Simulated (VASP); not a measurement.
# TePb3Se2 (I4/mmm) in VASP: relaxation of cell and atoms with PBE

Aim: the relaxation of cell and atoms of TePb3Se2 with PBE.

All numbers are computed with VASP 6.6.1; they aren't measurements. Logs are shortened: lines on timing, memory, paths and dates and some standing lists are left out, and cuts for length are marked.

### Step 1. The cell of the first run

Symmetry: I4/mmm, No. 139, tetragonal system. Conventional cell: a = 4.427 Å, b = 4.427 Å, c = 18.782 Å, α = 90.00°, β = 90.00°, γ = 90.00°. Te (site symmetry 4/mmm) has 6 Pb at 3.13 Å within 4.1 Å. Pb (site symmetry 4mm) has 5 Se at 3.13 Å and 1 Te at 3.13 Å within 4.1 Å. Within 4.1 Å of Pb (site symmetry 4/mmm) lie 4 Te at 3.13 Å and 2 Se at 3.13 Å. Within 4.1 Å of Se (site symmetry 4mm) lie 6 Pb at 3.13 Å.

### Step 2. Relaxation of cell and atoms, PBE

File INCAR:

```
PREC = Accurate
ENCUT = 600
EDIFF = 1E-6
ISMEAR = 0
SIGMA = 0.1
LREAL = F
LASPH = T
NELM = 60
ALGO = Normal
ISIF = 3
LWAVE = F
LCHARG = F
GGA = PE
IBRION = 2
NSW = 90
EDIFFG = -0.04
```

File KPOINTS:

```
regular mesh
0
Gamma
  6 6 6
```

File POSCAR:

```
TePb3Se2
1.0
   -2.2135152200      2.2135152200      9.3911497300
    2.2135152200     -2.2135152200      9.3911497300
    2.2135152200      2.2135152200     -9.3911497300
Te Pb Se
1 3 2
Direct
    0.0000000000      0.0000000000      0.0000000000
    0.8333333300      0.8333333300      0.0000000000
    0.5000000000      0.5000000000      0.0000000000
    0.1666666700      0.1666666700      0.0000000000
    0.6666666700      0.6666666700      0.0000000000
    0.3333333300      0.3333333300      0.0000000000
```

Potentials or basis: VASP PAW PBE potentials, release 64 (Te, Pb_d, Se).

Command:

```bash
$ cat potpaw_PBE.64/Te/POTCAR potpaw_PBE.64/Pb_d/POTCAR potpaw_PBE.64/Se/POTCAR > POTCAR
$ mpirun -np 1 vasp_std > vasp.out
```

OUTCAR:

```text
PREC = Accurate
   ENCUT = 600
   EDIFF = 1E-6
   ISMEAR = 0
   LREAL = F
   LASPH = T
   NELM = 60
   ISIF = 3
   GGA = PE
   IBRION = 2
   NSW = 90
   EDIFFG = -0.04

 ion  position               nearest neighbor table
   1  0.000  0.000  0.000-   3 3.13   3 3.13   3 3.13   3 3.13   4 3.13   2 3.13
   2  0.833  0.833  0.000-   5 3.13   6 3.13   6 3.13   6 3.13   6 3.13   1 3.13
   3  0.500  0.500  0.000-   1 3.13   1 3.13   1 3.13   1 3.13   6 3.13   5 3.13
   4  0.167  0.167  0.000-   6 3.13   5 3.13   5 3.13   5 3.13   5 3.13   1 3.13
   5  0.667  0.667  0.000-   2 3.13   4 3.13   4 3.13   4 3.13   4 3.13   3 3.13
   6  0.333  0.333  0.000-   4 3.13   2 3.13   2 3.13   2 3.13   2 3.13   3 3.13

  LATTYP: Found a body centered tetragonal cell.
 ALAT       =     4.4270304400
 C/A-ratio  =     4.2426406853

  Lattice vectors:

 A1 = (  -2.2135152200,   2.2135152200,   9.3911497300)
 A2 = (   2.2135152200,  -2.2135152200,   9.3911497300)
 A3 = (   2.2135152200,   2.2135152200,  -9.3911497300)

Analysis of symmetry for initial positions (statically):
=====================================================================
 Subroutine PRICEL returns:
 Original cell was already a primitive cell.

 Routine SETGRP: Setting up the symmetry group for a
 body centered tetragonal supercell.

 Subroutine GETGRP returns: Found 16 space group operations
 (whereof 16 operations were pure point group operations)
 out of a pool of 16 trial point group operations.

The static configuration has the point symmetry D_4h.

Analysis of symmetry for dynamics (positions and initial velocities):
=====================================================================
 Subroutine PRICEL returns:
 Original cell was already a primitive cell.

 Routine SETGRP: Setting up the symmetry group for a
 body centered tetragonal supercell.

 Subroutine GETGRP returns: Found 16 space group operations
 (whereof 16 operations were pure point group operations)
 out of a pool of 16 trial point group operations.

The dynamic configuration has the point symmetry D_4h.

 Subroutine INISYM returns: Found 16 space group operations
 (whereof 16 operations are pure point group operations),
 and found     1 'primitive' translations

----------------------------------------------------------------------------------------

                                     Primitive cell

  volume of cell :     184.0534

  direct lattice vectors                    reciprocal lattice vectors
    -2.213515220  2.213515220  9.391149730     0.000000000  0.225885052  0.053241617
     2.213515220 -2.213515220  9.391149730     0.225885052  0.000000000  0.053241617
     2.213515220  2.213515220 -9.391149730     0.225885052  0.225885052  0.000000000

  length of vectors
[... 79 lines left out ...]
   NGXF,Y,Z  is equivalent  to a cutoff of  26.87, 26.87, 26.87 a.u.
 SYSTEM =  unknown system
   PREC   = accura    normal or accurate (medium, high low for compatibility)
   ISTART =      0    job   : 0-new  1-cont  2-samecut
   ICHARG =      2    charge: 1-file 2-atom 10-const
   ISPIN  =      1    spin polarized calculation?
   LNONCOLLINEAR =      F non collinear calculations
   LSORBIT =      F    spin-orbit coupling
   LASPH  =      T    aspherical Exc in radial PAW
   ENCUT  =  600.0 eV  44.10 Ry    6.64 a.u.  19.77 19.77 19.77*2*pi/ulx,y,z
   NELM   =     60;   NELMIN=  2; NELMDL= -5     # of ELM steps
   EDIFF  = 0.1E-05   stopping-criterion for ELM
   LREAL  =      F    real-space projection
   EDIFFG = -.4E-01   stopping-criterion for IOM
   NSW    =     90    number of steps for IOM
   IBRION =      2    ionic relax: 0-MD 1-quasi-New 2-CG
   NFREE  =      1    steps in history (QN), initial steepest desc. (CG)
   ISIF   =      3    stress and relaxation
   ISYM   =      2    0-nonsym 1-usesym 2-fastsym
   POTIM  = 0.5000    time-step for ionic-motion
   TEBEG  =    0.0;   TEEND  =   0.0 temperature during run
   PSTRESS=    0.0 pullay stress
   NELECT =      60.0000    total number of electrons
   NUPDOWN=      -1.0000    fix difference up-down
   EMIN   =  10.00;   EMAX   =-10.00  energy-range for DOS
   EFERMI =   0.00;   METHOD = LEGACY
   ISMEAR =     0;   SIGMA  =   0.10  broadening in eV -4-tet -1-fermi 0-gaus
   EFERMI_NEDOS =   21; number of points for ismear=-14 and -15
   IALGO  =     38    algorithm
   IMIX   =      4    mixing-type and parameters
     AMIX     =   0.40;   BMIX     =  1.00
     AMIX_MAG =   1.60;   BMIX_MAG =  1.00
  volume/ion in A,a.u.               =      30.68       207.01
  Fermi-wavevector in a.u.,A,eV,Ry     =   1.126706  2.129166 17.272143  1.269467
  Thomas-Fermi vector in A             =   2.263389
   LORBIT       =      0    0 simple, 1 ext, 2 COOP (PROOUT), +10 PAW based schemes
   GGA     = PE    functional components
   LHFCALC =     F    Hartree Fock is set to
   AEXX    =    0.0000 exact exchange contribution
   IVDW    =     0    specifies the selected vdW correction
   LEPSILON=     F    determine dielectric tensor
   LRPA    =     F    only Hartree local field effects (RPA)
 conjugate gradient relaxation of ions
 non-spin polarized calculation
 Gauss-broadening in eV      SIGMA  =   0.10
  energy-cutoff  :      600.00
  volume of cell :      184.05
 maximum number of plane-waves:      6174
   NGX = 39   NGY = 39   NGZ = 39

--------------------------------------- Ionic step        1  -------------------------------------------

 number of electron      60.0000001 magnetization

 Free energy of the ion-electron system (eV)
  ---------------------------------------------------
  ext. energy  EPLUGINS =         0.00000000
  ---------------------------------------------------
  free energy    TOTEN  =       -23.70720170 eV

  energy without entropy =      -23.70717752  energy(sigma->0) =      -23.70718961

 E-fermi :   5.3450     XC(G=0):  -9.3949

 val. band max:        5.1337874305   @ k =   0.5000  -0.0000   0.0000
 cond. band min:       5.5561224606   @ k =   0.5000  -0.0000   0.0000
 fundamental gap:      0.4223350301
 Fermi energy:         5.3449549680

 k-point     1 :       0.0000    0.0000    0.0000
  band No.  band energies     occupation
      1     -11.7203      2.00000
      2     -11.7040      2.00000
      3     -11.6618      2.00000
      4     -11.6566      2.00000
      5     -11.6518      2.00000
      6     -11.6518      2.00000
[... 1166 lines left out ...]
--------------------------------------- Ionic step        7  -------------------------------------------

 number of electron      60.0000002 magnetization

 Free energy of the ion-electron system (eV)
  ---------------------------------------------------
  ext. energy  EPLUGINS =         0.00000000
  ---------------------------------------------------
  free energy    TOTEN  =       -23.78924243 eV

  energy without entropy =      -23.78921708  energy(sigma->0) =      -23.78922975

 E-fermi :   4.8902     XC(G=0):  -9.2052

 val. band max:        4.6801122678   @ k =   0.5000  -0.0000   0.0000
 cond. band min:       5.1003098019   @ k =   0.5000  -0.0000   0.0000
 fundamental gap:      0.4201975341
 Fermi energy:         4.8902449750

 k-point     1 :       0.0000    0.0000    0.0000
  band No.  band energies     occupation
      1     -12.1990      2.00000
      2     -12.1670      2.00000
      3     -12.1583      2.00000
      4     -12.1563      2.00000
      5     -12.1479      2.00000
      6     -12.1456      2.00000
[... 960 lines left out ...]
  FREE ENERGIE OF THE ION-ELECTRON SYSTEM (eV)
  ---------------------------------------------------
  free  energy   TOTEN  =       -23.7892424303 eV

  energy  without entropy=      -23.7892170777  energy(sigma->0) =      -23.78922975

 reached required accuracy - stopping structural energy minimisation
```

OSZICAR:

```text
N       E                     dE             d eps       ncg     rms          rms(c)
DAV:   1     0.674589562506E+03    0.67459E+03   -0.29254E+04  2160   0.188E+03
[... 65 lines left out ...]
DAV:   1    -0.238035833340E+02   -0.14466E-01   -0.75718E-01  3200   0.822E+00    0.624E-01
DAV:   2    -0.237919131472E+02    0.11670E-01   -0.26525E-02  2632   0.188E+00    0.253E-01
DAV:   3    -0.237892886694E+02    0.26245E-02   -0.10107E-02  2720   0.109E+00    0.586E-02
DAV:   4    -0.237892579282E+02    0.30741E-04   -0.60748E-04  2688   0.177E-01    0.292E-02
DAV:   5    -0.237892424426E+02    0.15486E-04   -0.60824E-05  3024   0.565E-02    0.151E-02
DAV:   6    -0.237892419843E+02    0.45833E-06   -0.10238E-05  2540   0.242E-02    0.572E-03
DAV:   7    -0.237892424303E+02   -0.44602E-06   -0.76183E-07  1312   0.774E-03
   7 F= -.23789242E+02 E0= -.23789230E+02  d E =-.125268E-03
```

It took 36 min on 1 thread of Intel Xeon 6975P-C (Granite Rapids), shared host; peak memory 1.2 GiB.

What came out:

| Property | Result |
| --- | --- |
| Free energy | -23.7892 eV |
| Relaxed volume | 32.00 Å³/atom |
| Relaxed cell | a = 10.026 Å, b = 10.026 Å, c = 10.026 Å, α = 154.10°, β = 154.10°, γ = 36.95° |
| Space group after relaxing (to 0.1 Å) | I4/mmm (No. 139) |
| Energy gained by relaxing | 13.7 meV/atom |
| Ionic steps | 7 |
| Pressure after relaxing | -0.1 GPa |
| Largest force after relaxing | 0.025 eV/Å |
| Band gap on the k mesh | 0.42 eV |

Forces on the atoms (eV/Å):
```
Te   0.000  0.000  0.000
Pb   0.000  0.000  0.002
Pb   0.000  0.000  0.000
Pb   0.000  0.000 -0.002
Se   0.000  0.000  0.025
Se   0.000  0.000 -0.025
```

Step by step:
```
step  energy change (eV)  largest force (eV/Å)  pressure (GPa)  volume (Å³)
   1              0.0000                0.4064            1.96       184.05
   2             -0.0540                0.2782           -0.57       194.22
   3             -0.0562                0.2987           -0.18       192.46
   4             -0.0649                0.2435           -0.14       192.20
   5             -0.0804                0.0810            0.02       191.43
   6             -0.0819                0.0233            0.10       191.09
   7             -0.0820                0.0247           -0.11       192.00
```

Final structure:
```
Te Pb Se
1.0
    -2.24669    2.24669    9.50961
     2.24669   -2.24669    9.50961
     2.24669    2.24669   -9.50961
Te Pb Se
1 3 2
Direct
  0.00000 0.00000 0.00000
  0.82800 0.82800 0.00000
  0.50000 0.50000 0.00000
  0.17200 0.17200 0.00000
  0.66606 0.66606 0.00000
  0.33394 0.33394 0.00000
```

Levels at points of the mesh, in eV from the valence-band top:
| k point | band 28 | band 29 | band 30 | band 31 | band 32 | band 33 |
| --- | --- | --- | --- | --- | --- | --- |
| (0.00, 0.00, 0.00) | -1.54 | -1.50 | -1.50 | 3.66 | 3.89 | 4.00 |
| (0.50, 0.00, 0.00) | -0.76 | -0.56 | 0.00 | 0.42 | 1.20 | 1.40 |
| (0.50, 0.50, 0.00) | -2.78 | -1.51 | -1.24 | 2.78 | 2.85 | 3.67 |
| (0.50, 0.50, 0.50) | -1.85 | -0.82 | -0.40 | 1.78 | 2.06 | 3.67 |

Caveat: spin-orbit coupling is left out, which moves the levels of the heavy elements. A k mesh can miss the band edges.
